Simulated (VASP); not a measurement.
# Au (Fm-3m) in VASP: single point with PBEsol

Aim: the single point of Au with PBEsol.

Program: VASP 6.6.1. These are calculated values, not measurements. Logs are shortened: lines on timing, memory, paths and dates and some standing lists are left out, and cuts for length are marked.

## Step 1: The cell of the first run

It takes space group Fm-3m (No. 225, cubic). The conventional cell has a = 4.083 Å, b = 4.083 Å, c = 4.083 Å, α = 90.00°, β = 90.00°, γ = 90.00°. Au (site symmetry m-3m) has 12 Au at 2.89 Å within 3.8 Å.

## Step 2: Single point, PBEsol

INCAR

```
SYSTEM = Au
PREC = Accurate ; ENCUT = 500
EDIFF = 1E-6 ; ISMEAR = 0
SIGMA = 0.1 ; LREAL = .FALSE.
LASPH = .TRUE. ; NELM = 120
ALGO = Normal ; ISIF = 2
LWAVE = .FALSE. ; LCHARG = .FALSE.
GGA = PS ; NBANDS = 12
GGA_COMPAT = .FALSE.
```

KPOINTS

```
regular mesh
0
G
  34 34 34
  0 0 0
```

POSCAR

```
Au
1.0
    0.0000000000      2.0412807535      2.0412807535
    2.0412807535      0.0000000000      2.0412807535
    2.0412807535      2.0412807535      0.0000000000
Au
1
Direct
    0.0000000000      0.0000000000      0.0000000000
```

Potentials or basis: VASP PAW PBE potentials, release 64 (Au).

Run with:

```console
cat potpaw_PBE.64/Au/POTCAR > POTCAR
mpirun -np 1 vasp_std > vasp.out
```

OUTCAR:

```text
SYSTEM = Au
   PREC = Accurate
   ENCUT = 500
   EDIFF = 1E-6
   ISMEAR = 0
   LREAL = .FALSE.
   LASPH = .TRUE.
   NELM = 120
   ISIF = 2
   GGA = PS

 ion  position               nearest neighbor table
   1  0.000  0.000  0.000-

  LATTYP: Found a face centered cubic cell.
 ALAT       =     4.0825615070

  Lattice vectors:

 A1 = (   0.0000000000,   2.0412807535,   2.0412807535)
 A2 = (   2.0412807535,   0.0000000000,   2.0412807535)
 A3 = (   2.0412807535,   2.0412807535,   0.0000000000)

Analysis of symmetry for initial positions (statically):
=====================================================================
 Subroutine PRICEL returns:
 Original cell was already a primitive cell.

 Routine SETGRP: Setting up the symmetry group for a
 face centered cubic supercell.

 Subroutine GETGRP returns: Found 48 space group operations
 (whereof 48 operations were pure point group operations)
 out of a pool of 48 trial point group operations.

The static configuration has the point symmetry O_h .

Analysis of symmetry for dynamics (positions and initial velocities):
=====================================================================
 Subroutine PRICEL returns:
 Original cell was already a primitive cell.

 Routine SETGRP: Setting up the symmetry group for a
 face centered cubic supercell.

 Subroutine GETGRP returns: Found 48 space group operations
 (whereof 48 operations were pure point group operations)
 out of a pool of 48 trial point group operations.

The dynamic configuration has the point symmetry O_h .

 Subroutine INISYM returns: Found 48 space group operations
 (whereof 48 operations are pure point group operations),
 and found     1 'primitive' translations

----------------------------------------------------------------------------------------

                                     Primitive cell

  volume of cell :      17.0113

  direct lattice vectors                    reciprocal lattice vectors
     0.000000000  2.041280754  2.041280754    -0.244944258  0.244944258  0.244944258
     2.041280754  0.000000000  2.041280754     0.244944258 -0.244944258  0.244944258
     2.041280754  2.041280754  0.000000000     0.244944258  0.244944258 -0.244944258

  length of vectors
     2.886806926  2.886806926  2.886806926     0.424255900  0.424255900  0.424255900

  position of ions in fractional coordinates (direct lattice)
     0.000000000  0.000000000  0.000000000

  ion indices of the primitive-cell ions
   primitive index   ion index
                 1           1

----------------------------------------------------------------------------------------

 KPOINTS: regular mesh

Automatic generation of k-mesh.
 Grid dimensions read from file:
 generate k-points for:   34   34   34

 Generating k-lattice:

  Cartesian coordinates                     Fractional coordinates (reciprocal lattice)
    -0.007204243  0.007204243  0.007204243     0.029411765  0.000000000  0.000000000
     0.007204243 -0.007204243  0.007204243     0.000000000  0.029411765  0.000000000
     0.007204243  0.007204243 -0.007204243     0.000000000  0.000000000  0.029411765

  Length of vectors
     0.012478115  0.012478115  0.012478115

  Shift w.r.t. Gamma in fractional coordinates (k-lattice)
     0.000000000  0.000000000  0.000000000

 Subroutine IBZKPT returns following result:
 ===========================================

 Found   1059 irreducible k-points:

 Following reciprocal coordinates:
            Coordinates               Weight
  0.000000  0.000000  0.000000      1.000000
  0.029412  0.000000  0.000000      8.000000
  0.058824  0.000000  0.000000      8.000000
  0.088235  0.000000  0.000000      8.000000
  0.117647  0.000000  0.000000      8.000000
  0.147059  0.000000  0.000000      8.000000
[... 16 lines left out ...]
  0.147059  0.029412  0.000000     24.000000
  0.176471  0.029412  0.000000     24.000000
 [... further k-points ...]
   k-points           NKPTS =   1059   k-points in BZ     NKDIM =   1059   number of bands    NBANDS=     12
   number of dos      NEDOS =    301   number of ions     NIONS =      1
   total plane-waves  NPLWV =  13824
   dimension x,y,z NGX =    24 NGY =   24 NGZ =   24
   dimension x,y,z NGXF=    48 NGYF=   48 NGZF=   48
   ions per type =               1
   NGX,Y,Z   is equivalent  to a cutoff of  13.82, 13.82, 13.82 a.u.
   NGXF,Y,Z  is equivalent  to a cutoff of  27.64, 27.64, 27.64 a.u.
 SYSTEM =  Au
   PREC   = accura    normal or accurate (medium, high low for compatibility)
   ISTART =      0    job   : 0-new  1-cont  2-samecut
   ICHARG =      2    charge: 1-file 2-atom 10-const
   ISPIN  =      1    spin polarized calculation?
   LNONCOLLINEAR =      F non collinear calculations
   LSORBIT =      F    spin-orbit coupling
   LASPH  =      T    aspherical Exc in radial PAW
   ENCUT  =  500.0 eV  36.75 Ry    6.06 a.u.   5.26  5.26  5.26*2*pi/ulx,y,z
   NELM   =    120;   NELMIN=  2; NELMDL= -5     # of ELM steps
   EDIFF  = 0.1E-05   stopping-criterion for ELM
   LREAL  =      F    real-space projection
   EDIFFG = 0.1E-04   stopping-criterion for IOM
   NSW    =      0    number of steps for IOM
   IBRION =     -1    ionic relax: 0-MD 1-quasi-New 2-CG
   NFREE  =      0    steps in history (QN), initial steepest desc. (CG)
   ISIF   =      2    stress and relaxation
   ISYM   =      2    0-nonsym 1-usesym 2-fastsym
   POTIM  = 0.5000    time-step for ionic-motion
   TEBEG  =    0.0;   TEEND  =   0.0 temperature during run
   PSTRESS=    0.0 pullay stress
   NELECT =      11.0000    total number of electrons
   NUPDOWN=      -1.0000    fix difference up-down
   EMIN   =  10.00;   EMAX   =-10.00  energy-range for DOS
   EFERMI =   0.00;   METHOD = LEGACY
   ISMEAR =     0;   SIGMA  =   0.10  broadening in eV -4-tet -1-fermi 0-gaus
   EFERMI_NEDOS =   21; number of points for ismear=-14 and -15
   IALGO  =     38    algorithm
   IMIX   =      4    mixing-type and parameters
     AMIX     =   0.40;   BMIX     =  1.00
     AMIX_MAG =   1.60;   BMIX_MAG =  1.00
  volume/ion in A,a.u.               =      17.01       114.80
  Fermi-wavevector in a.u.,A,eV,Ry     =   1.415662  2.675214 27.267431  2.004100
  Thomas-Fermi vector in A             =   2.537077
   LORBIT       =      0    0 simple, 1 ext, 2 COOP (PROOUT), +10 PAW based schemes
   GGA     = PS    functional components
   LHFCALC =     F    Hartree Fock is set to
   AEXX    =    0.0000 exact exchange contribution
   IVDW    =     0    specifies the selected vdW correction
   LEPSILON=     F    determine dielectric tensor
   LRPA    =     F    only Hartree local field effects (RPA)
 non-spin polarized calculation
 Gauss-broadening in eV      SIGMA  =   0.10
  energy-cutoff  :      500.00
  volume of cell :       17.01
 maximum number of plane-waves:       446
 NGX is ok and might be reduce to    24

 number of electron      11.0000000 magnetization

 Free energy of the ion-electron system (eV)
  ---------------------------------------------------
  ext. energy  EPLUGINS =         0.00000000
  ---------------------------------------------------
  free energy    TOTEN  =        -3.92491492 eV

  energy without entropy =       -3.92380898  energy(sigma->0) =       -3.92436195

 E-fermi :   9.3255     XC(G=0): -12.8957

 val. band max:        9.3118544941   @ k =   0.4706   0.4118   0.0294
 cond. band min:       9.3363167973   @ k =   0.5000   0.3235   0.1176
 fundamental gap:      0.0244623031
 Fermi energy:         9.3255028434

 k-point     1 :       0.0000    0.0000    0.0000
  band No.  band energies     occupation
      1      -0.6319      2.00000
      2       4.6183      2.00000
      3       4.6183      2.00000
      4       4.6183      2.00000
      5       6.1527      2.00000
      6       6.1527      2.00000
      7      23.8057      0.00000
      8      27.8102      0.00000
      9      27.8102      0.00000
     10      27.8102      0.00000
     11      32.6829      0.00000
     12      37.3650      0.00000

 k-point     2 :       0.0294    0.0000    0.0000
  band No.  band energies     occupation
      1      -0.6015      2.00000
      2       4.6078      2.00000
      3       4.6291      2.00000
      4       4.6291      2.00000
      5       6.1475      2.00000
      6       6.1475      2.00000
      7      23.8432      0.00000
      8      27.5883      0.00000
      9      27.8469      0.00000
     10      27.8469      0.00000
     11      32.8911      0.00000
     12      36.8054      0.00000

 k-point     3 :       0.0588    0.0000    0.0000
  band No.  band energies     occupation
      1      -0.5108      2.00000
      2       4.5777      2.00000
      3       4.6603      2.00000
      4       4.6603      2.00000
      5       6.1333      2.00000
      6       6.1333      2.00000
      7      23.9504      0.00000
      8      27.0170      0.00000
      9      27.9552      0.00000
     10      27.9552      0.00000
     11      33.3522      0.00000
     12      35.9292      0.00000

 k-point     4 :       0.0882    0.0000    0.0000
  band No.  band energies     occupation
      1      -0.3618      2.00000
      2       4.5320      2.00000
      3       4.7087      2.00000
      4       4.7087      2.00000
      5       6.1139      2.00000
      6       6.1139      2.00000
      7      24.1079      0.00000
      8      26.2548      0.00000
      9      28.1301      0.00000
     10      28.1301      0.00000
     11      33.5085      0.00000
     12      35.5457      0.00000

 k-point     5 :       0.1176    0.0000    0.0000
  band No.  band energies     occupation
      1      -0.1581      2.00000
      2       4.4773      2.00000
      3       4.7681      2.00000
      4       4.7681      2.00000
      5       6.0962      2.00000
      6       6.0962      2.00000
      7      24.2535      0.00000
      8      25.4340      0.00000
      9      28.3617      0.00000
     10      28.3617      0.00000
     11      32.9132      0.00000
     12      35.2087      0.00000
[... 228 lines left out ...]
      1      -0.3910      2.00000
      2       4.5266      2.00000
      3       4.7039      2.00000
      4       4.7109      2.00000
      5       6.0684      2.00000
      6       6.1638      2.00000
      7      24.0852      0.00000
      8      26.5152      0.00000
      9      27.8775      0.00000
     10      28.1359      0.00000
     11      33.6629      0.00000
     12      35.5039      0.00000

 k-point    22 :       0.1176    0.0294    0.0000
  band No.  band energies     occupation
      1      -0.2053      2.00000
      2       4.4736      2.00000
      3       4.7596      2.00000
      4       4.7690      2.00000
      5       6.0341      2.00000
      6       6.1605      2.00000
      7      24.2486      0.00000
      8      25.7045      0.00000
      9      28.0073      0.00000
     10      28.4230      0.00000
     11      33.1669      0.00000
     12      35.0554      0.00000

 k-point    23 :       0.1471    0.0294    0.0000
  band No.  band energies     occupation
      1       0.0312      2.00000
      2       4.4172      2.00000
      3       4.8215      2.00000
      4       4.8306      2.00000
      5       6.0090      2.00000
      6       6.1647      2.00000
      7      24.2290      0.00000
      8      25.0121      0.00000
      9      28.1733      0.00000
     10      28.7640      0.00000
     11      32.3333      0.00000
     12      34.3839      0.00000

 k-point    24 :       0.1765    0.0294    0.0000
  band No.  band energies     occupation
      1       0.3108      2.00000
      2       4.3689      2.00000
      3       4.8774      2.00000
      4       4.8849      2.00000
      5       6.0063      2.00000
      6       6.1875      2.00000
      7      23.5151      0.00000
      8      24.9280      0.00000
      9      28.3483      0.00000
     10      29.1458      0.00000
     11      31.5675      0.00000
     12      33.7311      0.00000

 [... further k-points ...]

------------------------ aborting loop because EDIFF is reached ----------------------------------------

  FORCE on cell =-STRESS in cart. coord.  units (eV):
  Direction    XX          YY          ZZ          XY          YZ          ZX
  --------------------------------------------------------------------------------------
  -------------------------------------------------------------------------------------
  Total       -0.0308387     -0.0308387     -0.0308387     -0.0000000      0.0000000     -0.0000000
  in kB       -2.9044782     -2.9044782     -2.9044782     -0.0000000      0.0000000     -0.0000000
  external PRESSURE =      -2.9044782 kB  Pullay stress =       0.0000000 kB

 VOLUME and BASIS-vectors are now :
 -----------------------------------------------------------------------------
  energy-cutoff  :      500.00
  volume of cell :       17.01
      direct lattice vectors                 reciprocal lattice vectors
     0.000000000  2.041280754  2.041280754    -0.244944258  0.244944258  0.244944258
     2.041280754  0.000000000  2.041280754     0.244944258 -0.244944258  0.244944258
     2.041280754  2.041280754  0.000000000     0.244944258  0.244944258 -0.244944258

 POSITION                                       TOTAL-FORCE (eV/Angst)
 -----------------------------------------------------------------------------------
      0.00000      0.00000      0.00000         0.000000      0.000000     -0.000000
 -----------------------------------------------------------------------------------
    total drift:                               -0.000000      0.000000      0.000000

  FREE ENERGIE OF THE ION-ELECTRON SYSTEM (eV)
  ---------------------------------------------------
  free  energy   TOTEN  =        -3.9249149237 eV

  energy  without entropy=       -3.9238089798  energy(sigma->0) =       -3.92436195
```

Wall time 3 min (1 thread of Intel Xeon 8481C, shared host); peak memory 0.31 GiB.

What came out:

| Quantity | Value |
| --- | --- |
| Free energy | -3.9249 eV |
| Pressure | -0.3 GPa |
| Band gap on the k mesh | zero (an odd number of electrons rules out a gap without spin polarisation) |

Caveat: the PAW data sets were made with another functional, which shifts forces and pressure a little; spin-orbit coupling is left out, which moves the levels of the heavy elements.

The gap in the log of VASP goes by the Fermi energy; the results here count the filled bands.